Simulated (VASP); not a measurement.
# FeCu (Cmmm) in VASP: single point with PBE

Aim: the single point of FeCu with PBE.

Program: VASP 6.6.1. These are calculated values, not measurements. Logs are shortened: lines on timing, memory, paths and dates and some standing lists are left out, and cuts for length are marked.

## 1. The cell of the first run

It takes space group Cmmm (No. 65, orthorhombic). Conventional cell: a = 2.877 Å, b = 3.976 Å, c = 4.138 Å, α = 90.00°, β = 90.00°, γ = 90.00°. Within 3.2 Å of Fe (site symmetry mmm) lie 6 Fe at 2.45 to 2.88 Å and 8 Cu at 2.52 to 2.87 Å. Within 3.2 Å of Cu (site symmetry mmm) lie 6 Cu at 2.45 to 2.88 Å and 8 Fe at 2.52 to 2.87 Å.

## 2. Single point, PBE, collinear spin, ferromagnetic start

INCAR reads:

```
SYSTEM = FeCu
ALGO = Normal
EDIFF = 1E-6
ENCUT = 820
GGA = PE
GGA_COMPAT = .FALSE.
ISIF = 2
ISMEAR = -1
ISPIN = 2
LASPH = .TRUE.
LCHARG = .TRUE.
LELF = .TRUE.
LMAXMIX = 4
LORBIT = 11
LREAL = .FALSE.
LVHAR = .TRUE.
LWAVE = .FALSE.
MAGMOM = 3 0
NBANDS = 28
NELM = 200
PREC = Accurate
SIGMA = 0.05
```

KPOINTS reads:

```
k-points
0
G
  9 9 5
  0 0 0
```

POSCAR reads:

```
FeCu
1.0
    1.4382720000     -1.9879340000      0.0000000000
    1.4382720000      1.9879340000      0.0000000000
    0.0000000000      0.0000000000      4.1381350000
Fe Cu
1 1
Direct
    0.0000000000      0.0000000000      0.0000000000
    0.5000000000      0.5000000000      0.5000000000
```

Potentials or basis: VASP PAW PBE potentials, release 64 (Fe_sv, Cu_sv_GW).

The run is started by

```console
$ cat potpaw_PBE.64/Fe_sv/POTCAR potpaw_PBE.64/Cu_sv_GW/POTCAR > POTCAR
$ mpirun -np 1 vasp_std > vasp.out
```

OUTCAR:

```text
SYSTEM = FeCu
   EDIFF = 1E-6
   ENCUT = 820
   GGA = PE
   ISIF = 2
   ISMEAR = -1
   ISPIN = 2
   LASPH = .TRUE.
   LORBIT = 11
   LREAL = .FALSE.
   NELM = 200
   PREC = Accurate

 ion  position               nearest neighbor table
   1  0.000  0.000  0.000-   2 2.52   2 2.52   2 2.52   2 2.52
   2  0.500  0.500  0.500-   1 2.52   1 2.52   1 2.52   1 2.52

  LATTYP: Found a base centered orthorhombic cell.
 ALAT       =     2.8765440000
 B/A-ratio  =     1.3821683242
 C/A-ratio  =     1.4385787250

  Lattice vectors:

 A1 = (   1.4382720000,  -1.9879340000,   0.0000000000)
 A2 = (   1.4382720000,   1.9879340000,   0.0000000000)
 A3 = (   0.0000000000,   0.0000000000,   4.1381350000)

Analysis of symmetry for initial positions (statically):
=====================================================================
 Subroutine PRICEL returns:
 Original cell was already a primitive cell.

 Routine SETGRP: Setting up the symmetry group for a
 base centered orthorhombic supercell.

 Subroutine GETGRP returns: Found  8 space group operations
 (whereof  8 operations were pure point group operations)
 out of a pool of  8 trial point group operations.

The static configuration has the point symmetry D_2h.

Analysis of symmetry for dynamics (positions and initial velocities):
=====================================================================
 Subroutine PRICEL returns:
 Original cell was already a primitive cell.

 Routine SETGRP: Setting up the symmetry group for a
 base centered orthorhombic supercell.

 Subroutine GETGRP returns: Found  8 space group operations
 (whereof  8 operations were pure point group operations)
 out of a pool of  8 trial point group operations.

The dynamic configuration has the point symmetry D_2h.

Analysis of structural, dynamic, and magnetic symmetry:
=====================================================================
 Subroutine PRICEL returns:
 Original cell was already a primitive cell.

 Routine SETGRP: Setting up the symmetry group for a
 base centered orthorhombic supercell.

 Subroutine GETGRP returns: Found  8 space group operations
 (whereof  8 operations were pure point group operations)
 out of a pool of  8 trial point group operations.

The overall configuration has the point symmetry D_2h.

 Subroutine INISYM returns: Found  8 space group operations
 (whereof  8 operations are pure point group operations),
 and found     1 'primitive' translations

----------------------------------------------------------------------------------------

                                     Primitive cell

  volume of cell :      23.6634

  direct lattice vectors                    reciprocal lattice vectors
     1.438272000 -1.987934000  0.000000000     0.347639389 -0.251517405  0.000000000
     1.438272000  1.987934000  0.000000000     0.347639389  0.251517405  0.000000000
     0.000000000  0.000000000  4.138135000     0.000000000  0.000000000  0.241654755

  length of vectors
     2.453672336  2.453672336  4.138135000     0.429085248  0.429085248  0.241654755

  position of ions in fractional coordinates (direct lattice)
     0.000000000  0.000000000  0.000000000
     0.500000000  0.500000000  0.500000000

  ion indices of the primitive-cell ions
   primitive index   ion index
                 1           1
                 2           2

----------------------------------------------------------------------------------------

 KPOINTS: k-points

Automatic generation of k-mesh.
 Grid dimensions read from file:
 generate k-points for:    9    9    5

 Generating k-lattice:

  Cartesian coordinates                     Fractional coordinates (reciprocal lattice)
     0.038626599 -0.027946378  0.000000000     0.111111111  0.000000000  0.000000000
     0.038626599  0.027946378  0.000000000     0.000000000  0.111111111  0.000000000
     0.000000000  0.000000000  0.048330951     0.000000000  0.000000000  0.200000000

  Length of vectors
     0.047676139  0.047676139  0.048330951

  Shift w.r.t. Gamma in fractional coordinates (k-lattice)
     0.000000000  0.000000000  0.000000000

 Subroutine IBZKPT returns following result:
 ===========================================

 Found     75 irreducible k-points:

 Following reciprocal coordinates:
            Coordinates               Weight
  0.000000  0.000000  0.000000      1.000000
  0.111111 -0.000000  0.000000      4.000000
  0.222222  0.000000  0.000000      4.000000
  0.333333  0.000000  0.000000      4.000000
  0.444444  0.000000  0.000000      4.000000
  0.111111  0.111111  0.000000      2.000000
[... 16 lines left out ...]
 -0.333333  0.333333  0.000000      2.000000
  0.444444  0.444444  0.000000      2.000000
 [... further k-points ...]
   k-points           NKPTS =     75   k-points in BZ     NKDIM =     75   number of bands    NBANDS=     28
   number of dos      NEDOS =    301   number of ions     NIONS =      2
   total plane-waves  NPLWV =  23040
   dimension x,y,z NGX =    24 NGY =   24 NGZ =   40
   dimension x,y,z NGXF=    48 NGYF=   48 NGZF=   80
   ions per type =               1   1
   NGX,Y,Z   is equivalent  to a cutoff of  16.26, 16.26, 16.07 a.u.
   NGXF,Y,Z  is equivalent  to a cutoff of  32.52, 32.52, 32.14 a.u.
 SYSTEM =  FeCu
   PREC   = accura    normal or accurate (medium, high low for compatibility)
   ISTART =      0    job   : 0-new  1-cont  2-samecut
   ICHARG =      2    charge: 1-file 2-atom 10-const
   ISPIN  =      2    spin polarized calculation?
   LNONCOLLINEAR =      F non collinear calculations
   LSORBIT =      F    spin-orbit coupling
   LASPH  =      T    aspherical Exc in radial PAW
   ENCUT  =  820.0 eV  60.27 Ry    7.76 a.u.   5.73  5.73  9.66*2*pi/ulx,y,z
   NELM   =    200;   NELMIN=  2; NELMDL= -5     # of ELM steps
   EDIFF  = 0.1E-05   stopping-criterion for ELM
   LREAL  =      F    real-space projection
   EDIFFG = 0.1E-04   stopping-criterion for IOM
   NSW    =      0    number of steps for IOM
   IBRION =     -1    ionic relax: 0-MD 1-quasi-New 2-CG
   NFREE  =      0    steps in history (QN), initial steepest desc. (CG)
   ISIF   =      2    stress and relaxation
   ISYM   =      2    0-nonsym 1-usesym 2-fastsym
   POTIM  = 0.5000    time-step for ionic-motion
   TEBEG  =    0.0;   TEEND  =   0.0 temperature during run
   PSTRESS=    0.0 pullay stress
   NELECT =      35.0000    total number of electrons
   NUPDOWN=      -1.0000    fix difference up-down
   EMIN   =  10.00;   EMAX   =-10.00  energy-range for DOS
   EFERMI =   0.00;   METHOD = LEGACY
   ISMEAR =    -1;   SIGMA  =   0.05  broadening in eV -4-tet -1-fermi 0-gaus
   EFERMI_NEDOS =   21; number of points for ismear=-14 and -15
   IALGO  =     38    algorithm
   IMIX   =      4    mixing-type and parameters
     AMIX     =   0.40;   BMIX     =  1.00
     AMIX_MAG =   1.60;   BMIX_MAG =  1.00
  volume/ion in A,a.u.               =      11.83        79.84
  Fermi-wavevector in a.u.,A,eV,Ry     =   1.865255  3.524822 47.337085  3.479178
  Thomas-Fermi vector in A             =   2.912212
   LORBIT       =     11    0 simple, 1 ext, 2 COOP (PROOUT), +10 PAW based schemes
   GGA     = PE    functional components
   LHFCALC =     F    Hartree Fock is set to
   AEXX    =    0.0000 exact exchange contribution
   IVDW    =     0    specifies the selected vdW correction
   LEPSILON=     F    determine dielectric tensor
   LRPA    =     F    only Hartree local field effects (RPA)
 spin polarized calculation
  energy-cutoff  :      820.00
  volume of cell :       23.66
 maximum number of plane-waves:      1275
   NGX = 11   NGY = 11   NGZ = 19

 number of electron      35.0000026 magnetization       2.4866280

 Free energy of the ion-electron system (eV)
  ---------------------------------------------------
  ext. energy  EPLUGINS =         0.00000000
  ---------------------------------------------------
  free energy    TOTEN  =       -11.81272934 eV

  energy without entropy =      -11.79718102  energy(sigma->0) =      -11.80495518

 E-fermi :   9.7122     XC(G=0): -13.4119

 val. band max:        9.7057374361   @ k =  -0.4444   0.2222   0.0000
 cond. band min:       9.7135790735   @ k =   0.3333   0.0000   0.4000
 fundamental gap:      0.0078416373
 Fermi energy:         9.7121531938

 spin component 1

 k-point     1 :       0.0000    0.0000    0.0000
  band No.  band energies     occupation
      1    -103.1889      1.00000
      2     -78.6041      1.00000
      3     -60.5940      1.00000
      4     -60.5049      1.00000
      5     -60.4541      1.00000
      6     -44.8089      1.00000
[... 20 lines left out ...]
     27      34.5791      0.00000
     28      34.9452      0.00000
[... 683 lines left out ...]
 k-point    24 :       0.4444    0.4444    0.0000
  band No.  band energies     occupation
      1    -103.1729      1.00000
      2     -78.5379      1.00000
      3     -60.5784      1.00000
      4     -60.5606      1.00000
      5     -60.5547      1.00000
      6     -44.7532      1.00000
[... 20 lines left out ...]
     27      25.9841      0.00000
     28      28.2200      0.00000

 [... further k-points ...]

 spin component 2

 k-point     1 :       0.0000    0.0000    0.0000
  band No.  band energies     occupation
      1    -103.0214      1.00000
      2     -75.7668      1.00000
      3     -60.3950      1.00000
      4     -60.3586      1.00000
      5     -60.3159      1.00000
      6     -41.8783      1.00000
[... 20 lines left out ...]
     27      34.4476      0.00000
     28      35.2038      0.00000
[... 683 lines left out ...]
 k-point    24 :       0.4444    0.4444    0.0000
  band No.  band energies     occupation
      1    -103.0053      1.00000
      2     -75.6941      1.00000
      3     -60.4236      1.00000
      4     -60.4091      1.00000
      5     -60.3791      1.00000
      6     -42.0374      1.00000
[... 20 lines left out ...]
     27      26.2951      0.00000
     28      28.7431      0.00000

 [... further k-points ...]

------------------------ aborting loop because EDIFF is reached ----------------------------------------

  FORCE on cell =-STRESS in cart. coord.  units (eV):
  Direction    XX          YY          ZZ          XY          YZ          ZX
  --------------------------------------------------------------------------------------
  -------------------------------------------------------------------------------------
  Total       -0.1376122     -0.2462338      0.0329117      0.0000000      0.0000000      0.0000000
  in kB       -9.3172933    -16.6717278      2.2283502      0.0000000      0.0000000      0.0000000
  external PRESSURE =      -7.9202236 kB  Pullay stress =       0.0000000 kB

 VOLUME and BASIS-vectors are now :
 -----------------------------------------------------------------------------
  energy-cutoff  :      820.00
  volume of cell :       23.66
      direct lattice vectors                 reciprocal lattice vectors
     1.438272000 -1.987934000  0.000000000     0.347639389 -0.251517405  0.000000000
     1.438272000  1.987934000  0.000000000     0.347639389  0.251517405  0.000000000
     0.000000000  0.000000000  4.138135000     0.000000000  0.000000000  0.241654755

 POSITION                                       TOTAL-FORCE (eV/Angst)
 -----------------------------------------------------------------------------------
      0.00000      0.00000      0.00000         0.000000      0.000000      0.000000
      1.43827      0.00000      2.06907         0.000000     -0.000000      0.000000
 -----------------------------------------------------------------------------------
    total drift:                                0.000000      0.000000     -0.000000

  FREE ENERGIE OF THE ION-ELECTRON SYSTEM (eV)
  ---------------------------------------------------
  free  energy   TOTEN  =       -11.8127293403 eV

  energy  without entropy=      -11.7971810222  energy(sigma->0) =      -11.80495518

 total charge

# of ion       s       p       d       f       tot
--------------------------------------------------
    1        2.174   6.021   5.533   0.000  13.728
    2        2.306   6.438   8.855   0.004  17.603
--------------------------------------------------
tot          4.480  12.459  14.387   0.004  31.330

 magnetization (x)

# of ion       s       p       d       f       tot
--------------------------------------------------
    1        0.005   0.002   2.373   0.000   2.381
    2       -0.011  -0.050   0.132   0.000   0.071
--------------------------------------------------
tot         -0.006  -0.048   2.505   0.000   2.451
```

It took 3.8 min on 1 thread of Intel Xeon Platinum 8375C at 2.90GHz (Ice Lake), shared host; peak memory 0.31 GiB.

Results:

| Property | Result |
| --- | --- |
| Free energy | -11.8127 eV |
| Pressure | -0.8 GPa |
| Net moment | 2.49 μB per cell |
| Site moments | Fe +2.38; Cu +0.07 μB |
| Valence electrons inside the program's atomic spheres | Fe 13.73; Cu 17.60 |

Stress tensor (GPa, compression positive):
```
-0.93  0.00  0.00
 0.00 -1.67  0.00
 0.00  0.00  0.22
```

Levels at points of the mesh, in eV from the Fermi level:
Spin up:
```
           k point  band 15  band 16  band 17  band 18  band 19  band 20  band 21  band 22  band 23  band 24
(0.00, 0.00, 0.00)    -2.25    -2.21    -1.28    -1.25    -0.86    -0.66     5.03    17.68    18.43    22.10
```
Spin down:
| k point | band 13 | band 14 | band 15 | band 16 | band 17 | band 18 | band 19 | band 20 |
| --- | --- | --- | --- | --- | --- | --- | --- | --- |
| (0.00, 0.00, 0.00) | -2.41 | -2.11 | -1.45 | -1.21 | -0.58 | 1.46 | 1.48 | 1.72 |
